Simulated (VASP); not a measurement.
# ScAlN2 (P4/mmm) in VASP: notebook

Aim: see how the results for ScAlN2 move with the level of theory and the settings. Levels: PBE, LDA. Tasks: single point.

Everything below comes from runs of VASP 6.6.1. Logs are shortened: lines on timing, memory, paths and dates and some standing lists are left out, and cuts for length are marked.

## Step 1: The cell of the first run

The structure is tetragonal, space group P4/mmm (No. 123). The conventional cell has a = 3.045 Å, b = 3.045 Å, c = 4.319 Å, α = 90.00°, β = 90.00°, γ = 90.00°. Sc (site symmetry 4/mmm) has 6 N at 2.15 to 2.16 Å within 2.8 Å. N (site symmetry 4/mmm) has 4 Al at 2.15 Å and 2 Sc at 2.16 Å within 2.8 Å. N (site symmetry 4/mmm) has 4 Sc at 2.15 Å and 2 Al at 2.16 Å within 2.8 Å. Al (site symmetry 4/mmm) has 6 N at 2.15 to 2.16 Å within 2.8 Å.

## Step 2: Single point, PBE

INCAR reads:

```
PREC = Accurate ; ENCUT = 600
EDIFF = 1E-6 ; ISMEAR = 0
SIGMA = 0.01 ; LREAL = F
LASPH = T ; NELM = 120
ALGO = Normal ; ISIF = 2
LWAVE = F ; LCHARG = F
GGA = PE ; NBANDS = 20
GGA_COMPAT = F
```

KPOINTS reads:

```
regular mesh
0
Gamma
  4 4 2
```

POSCAR reads:

```
ScAlN2
1.0
    3.0446085499      0.0000000000      0.0000000000
    0.0000000000      3.0446085499      0.0000000000
    0.0000000000      0.0000000000      4.3189807773
Sc N Al
1 2 1
Direct
    0.0000000000      0.0000000000      0.0000000000
    0.0000000000      0.0000000000      0.5000000000
    0.5000000000      0.5000000000      0.0000000000
    0.5000000000      0.5000000000      0.5000000000
```

Potentials or basis: VASP PAW PBE potentials, release 64 (Sc_sv, N, Al).

Launch:

```console
> cat potpaw_PBE.64/Sc_sv/POTCAR potpaw_PBE.64/N/POTCAR potpaw_PBE.64/Al/POTCAR > POTCAR
> mpirun -np 1 vasp_std > vasp.out
```

OUTCAR:

```text
PREC = Accurate
   ENCUT = 600
   EDIFF = 1E-6
   ISMEAR = 0
   LREAL = F
   LASPH = T
   NELM = 120
   ISIF = 2
   GGA = PE

 ion  position               nearest neighbor table
   1  0.000  0.000  0.000-   3 2.15   3 2.15   3 2.15   3 2.15   2 2.16   2 2.16   4 3.05   4 3.05
                             4 3.05   4 3.05   4 3.05   4 3.05   4 3.05   4 3.05
   2  0.000  0.000  0.500-   4 2.15   4 2.15   4 2.15   4 2.15   1 2.16   1 2.16
   3  0.500  0.500  0.000-   1 2.15   1 2.15   1 2.15   1 2.15   4 2.16   4 2.16
   4  0.500  0.500  0.500-   2 2.15   2 2.15   2 2.15   2 2.15   3 2.16   3 2.16   1 3.05   1 3.05
                             1 3.05   1 3.05   1 3.05   1 3.05   1 3.05   1 3.05

  LATTYP: Found a simple tetragonal cell.
 ALAT       =     3.0446085499
 C/A-ratio  =     1.4185668556

  Lattice vectors:

 A1 = (   3.0446085499,   0.0000000000,   0.0000000000)
 A2 = (   0.0000000000,   3.0446085499,   0.0000000000)
 A3 = (   0.0000000000,   0.0000000000,   4.3189807773)

Analysis of symmetry for initial positions (statically):
=====================================================================
 Subroutine PRICEL returns:
 Original cell was already a primitive cell.

 Routine SETGRP: Setting up the symmetry group for a
 simple tetragonal supercell.

 Subroutine GETGRP returns: Found 16 space group operations
 (whereof 16 operations were pure point group operations)
 out of a pool of 16 trial point group operations.

The static configuration has the point symmetry D_4h.

Analysis of symmetry for dynamics (positions and initial velocities):
=====================================================================
 Subroutine PRICEL returns:
 Original cell was already a primitive cell.

 Routine SETGRP: Setting up the symmetry group for a
 simple tetragonal supercell.

 Subroutine GETGRP returns: Found 16 space group operations
 (whereof 16 operations were pure point group operations)
 out of a pool of 16 trial point group operations.

The dynamic configuration has the point symmetry D_4h.

 Subroutine INISYM returns: Found 16 space group operations
 (whereof 16 operations are pure point group operations),
 and found     1 'primitive' translations

----------------------------------------------------------------------------------------

                                     Primitive cell

  volume of cell :      40.0354

[... 78 lines left out ...]
   NELM   =    120;   NELMIN=  2; NELMDL= -5     # of ELM steps
   EDIFF  = 0.1E-05   stopping-criterion for ELM
   LREAL  =      F    real-space projection
   EDIFFG = 0.1E-04   stopping-criterion for IOM
   NSW    =      0    number of steps for IOM
   IBRION =     -1    ionic relax: 0-MD 1-quasi-New 2-CG
   NFREE  =      0    steps in history (QN), initial steepest desc. (CG)
   ISIF   =      2    stress and relaxation
   ISYM   =      2    0-nonsym 1-usesym 2-fastsym
   POTIM  = 0.5000    time-step for ionic-motion
   TEBEG  =    0.0;   TEEND  =   0.0 temperature during run
   PSTRESS=    0.0 pullay stress
   NELECT =      24.0000    total number of electrons
   NUPDOWN=      -1.0000    fix difference up-down
   EMIN   =  10.00;   EMAX   =-10.00  energy-range for DOS
   EFERMI =   0.00;   METHOD = LEGACY
   ISMEAR =     0;   SIGMA  =   0.01  broadening in eV -4-tet -1-fermi 0-gaus
   EFERMI_NEDOS =   21; number of points for ismear=-14 and -15
   IALGO  =     38    algorithm
   IMIX   =      4    mixing-type and parameters
     AMIX     =   0.40;   BMIX     =  1.00
     AMIX_MAG =   1.60;   BMIX_MAG =  1.00
  volume/ion in A,a.u.               =      10.01        67.54
  Fermi-wavevector in a.u.,A,eV,Ry     =   1.380375  2.608531 25.925030  1.905436
  Thomas-Fermi vector in A             =   2.505258
   LORBIT       =      0    0 simple, 1 ext, 2 COOP (PROOUT), +10 PAW based schemes
   GGA     = PE    functional components
   LHFCALC =     F    Hartree Fock is set to
   AEXX    =    0.0000 exact exchange contribution
   IVDW    =     0    specifies the selected vdW correction
   LEPSILON=     F    determine dielectric tensor
   LRPA    =     F    only Hartree local field effects (RPA)
 non-spin polarized calculation
 Gauss-broadening in eV      SIGMA  =   0.01
  energy-cutoff  :      600.00
  volume of cell :       40.04
 maximum number of plane-waves:      1368
   NGX = 13   NGY = 13   NGZ = 17

 number of electron      24.0000006 magnetization

 Free energy of the ion-electron system (eV)
  ---------------------------------------------------
  ext. energy  EPLUGINS =         0.00000000
  ---------------------------------------------------
  free energy    TOTEN  =       -31.98374474 eV

  energy without entropy =      -31.98374474  energy(sigma->0) =      -31.98374474

 E-fermi :   7.6716     XC(G=0): -12.0024

 val. band max:        7.5477452954   @ k =   0.0000   0.0000   0.0000
 cond. band min:       8.1418534959   @ k =   0.0000   0.0000   0.0000
 fundamental gap:      0.5941082005
 Fermi energy:         7.6716361578

 k-point     1 :       0.0000    0.0000    0.0000
  band No.  band energies     occupation
      1     -40.3614      2.00000
      2     -19.1597      2.00000
      3     -18.8603      2.00000
      4     -18.8603      2.00000
      5      -8.1131      2.00000
      6      -5.7415      2.00000
[... 265 lines left out ...]
     19      16.8256      0.00000
     20      16.9144      0.00000

------------------------ aborting loop because EDIFF is reached ----------------------------------------

  FORCE on cell =-STRESS in cart. coord.  units (eV):
  Direction    XX          YY          ZZ          XY          YZ          ZX
  --------------------------------------------------------------------------------------
  -------------------------------------------------------------------------------------
  Total        1.2492878      1.2492878      1.4778427      0.0000000      0.0000000      0.0000000
  in kB       49.9952651     49.9952651     59.1418082      0.0000000      0.0000000      0.0000000
  external PRESSURE =      53.0441128 kB  Pullay stress =       0.0000000 kB

 VOLUME and BASIS-vectors are now :
 -----------------------------------------------------------------------------
  energy-cutoff  :      600.00
  volume of cell :       40.04
      direct lattice vectors                 reciprocal lattice vectors
     3.044608550  0.000000000  0.000000000     0.328449449  0.000000000  0.000000000
     0.000000000  3.044608550  0.000000000     0.000000000  0.328449449  0.000000000
     0.000000000  0.000000000  4.318980777     0.000000000  0.000000000  0.231536108

 POSITION                                       TOTAL-FORCE (eV/Angst)
 -----------------------------------------------------------------------------------
      0.00000      0.00000      0.00000         0.000000      0.000000      0.000000
      0.00000      0.00000      2.15949         0.000000      0.000000      0.000000
      1.52230      1.52230      0.00000         0.000000      0.000000      0.000000
      1.52230      1.52230      2.15949         0.000000      0.000000      0.000000
 -----------------------------------------------------------------------------------
    total drift:                                0.000000     -0.000000     -0.000000

  FREE ENERGIE OF THE ION-ELECTRON SYSTEM (eV)
  ---------------------------------------------------
  free  energy   TOTEN  =       -31.9837447357 eV

  energy  without entropy=      -31.9837447357  energy(sigma->0) =      -31.98374474
```

OSZICAR:

```text
N       E                     dE             d eps       ncg     rms          rms(c)
DAV:   1     0.221288549743E+03    0.22129E+03   -0.12154E+04   488   0.140E+03
DAV:   2    -0.141228783561E+02   -0.23541E+03   -0.22727E+03   504   0.391E+02
DAV:   3    -0.375167242683E+02   -0.23394E+02   -0.21919E+02   688   0.112E+02
DAV:   4    -0.382995746770E+02   -0.78285E+00   -0.78082E+00   716   0.222E+01
DAV:   5    -0.383090061261E+02   -0.94314E-02   -0.94240E-02   656   0.241E+00    0.184E+01
DAV:   6    -0.320478518511E+02    0.62612E+01   -0.25589E+01   764   0.440E+01    0.748E+00
DAV:   7    -0.320357572230E+02    0.12095E-01   -0.11114E+00   644   0.787E+00    0.510E+00
DAV:   8    -0.319907519708E+02    0.45005E-01   -0.20512E-01   728   0.437E+00    0.108E+00
DAV:   9    -0.319839612361E+02    0.67907E-02   -0.18568E-02   656   0.975E-01    0.359E-01
DAV:  10    -0.319837579331E+02    0.20330E-03   -0.48636E-03   748   0.726E-01    0.103E-01
DAV:  11    -0.319837459644E+02    0.11969E-04   -0.23535E-04   712   0.172E-01    0.289E-02
DAV:  12    -0.319837455553E+02    0.40911E-06   -0.49046E-05   632   0.524E-02    0.237E-02
DAV:  13    -0.319837448342E+02    0.72110E-06   -0.10889E-05   668   0.275E-02    0.359E-03
DAV:  14    -0.319837447357E+02    0.98544E-07   -0.38254E-07   340   0.591E-03
   1 F= -.31983745E+02 E0= -.31983745E+02  d E =-.772108E-70
```

Run time: 12 s. Hardware: 1 thread of AMD EPYC 7R43 (Zen 3), shared host; peak memory 0.12 GiB.

Results:

```yaml
Free_energy: -31.9837 eV
Pressure: 5.3 GPa
Band_gap_on_the_k_mesh: 0.59 eV
```

Levels at points of the mesh, in eV from the valence-band top:
```csv
k point,band 8,band 9,band 10,band 11,band 12,band 13,band 14,band 15,band 16,band 17
"(0.00, 0.00, 0.00)",-2.10,-2.10,-0.02,0.00,0.00,0.59,2.39,3.80,3.80,4.56
"(0.50, 0.00, 0.00)",-4.61,-4.50,-2.94,-1.65,-1.22,4.36,4.63,5.19,6.39,6.64
"(0.50, 0.50, 0.00)",-5.54,-3.03,-1.25,-1.25,-0.72,1.13,1.13,2.13,5.67,6.15
"(0.00, 0.00, 0.50)",-4.02,-2.20,-2.20,-0.49,-0.49,0.86,4.59,5.18,5.18,5.26
"(0.50, 0.00, 0.50)",-5.02,-2.95,-2.90,-1.60,-1.47,4.81,5.08,5.39,5.40,5.62
"(0.50, 0.50, 0.50)",-5.66,-4.18,-2.82,-2.28,-2.28,3.87,3.87,5.56,6.15,6.67
```

Caveat: the k points lie up to 0.73 Å⁻¹ apart; semilocal functionals underestimate gaps, and a narrow one can read as zero. A k mesh can miss the band edges.

## Step 3: Single point, LDA

INCAR reads:

```
SYSTEM = ScAlN2
PREC = Accurate
ENCUT = 600
EDIFF = 1E-6
ISMEAR = 0
SIGMA = 0.01
LREAL = .FALSE.
LASPH = .TRUE.
NELM = 120
ALGO = Normal
ISIF = 2
LWAVE = .FALSE.
LCHARG = .TRUE.
GGA = CA
LELF = .TRUE.
LVHAR = .TRUE.
NBANDS = 20
GGA_COMPAT = .FALSE.
```

KPOINTS reads:

```
regular mesh
0
G
  4 4 2
  0 0 0
```

POSCAR is that of step 2.

Potentials or basis: VASP PAW LDA potentials, release 64 (Sc_sv, N, Al).

Launch:

```console
> cat potpaw_LDA.64/Sc_sv/POTCAR potpaw_LDA.64/N/POTCAR potpaw_LDA.64/Al/POTCAR > POTCAR
> mpirun -np 1 vasp_std > vasp.out
```

Run time: 11 s. Hardware: 1 thread of AMD EPYC 7R43 (Zen 3), shared host; peak memory 0.11 GiB.

The run converged. Its results:

| Property | Result |
| --- | --- |
| Free energy | -35.3253 eV |
| Pressure | -5.5 GPa |
| Band gap on the k mesh | 0.45 eV |

Stress tensor (GPa, compression positive):
```
-5.83  0.00  0.00
 0.00 -5.83  0.00
 0.00  0.00 -4.76
```

Levels at points of the mesh, in eV from the valence-band top:
```tsv
k point	band 9	band 10	band 11	band 12	band 13	band 14	band 15	band 16
(0.00, 0.00, 0.00)	-2.11	-0.01	0.00	0.00	0.45	2.42	3.68	3.68
(0.50, 0.00, 0.00)	-4.55	-2.97	-1.64	-1.23	4.24	4.53	5.12	6.36
(0.50, 0.50, 0.00)	-3.06	-1.25	-1.25	-0.71	0.99	0.99	2.00	5.65
(0.00, 0.00, 0.50)	-2.23	-2.23	-0.49	-0.49	0.71	4.53	5.09	5.09
(0.50, 0.00, 0.50)	-2.98	-2.93	-1.62	-1.49	4.79	4.97	5.31	5.31
(0.50, 0.50, 0.50)	-4.23	-2.85	-2.28	-2.28	3.76	3.76	5.42	6.08
```

Caveat: the k points lie up to 0.73 Å⁻¹ apart; semilocal functionals underestimate gaps, and a narrow one can read as zero. A k mesh can miss the band edges.
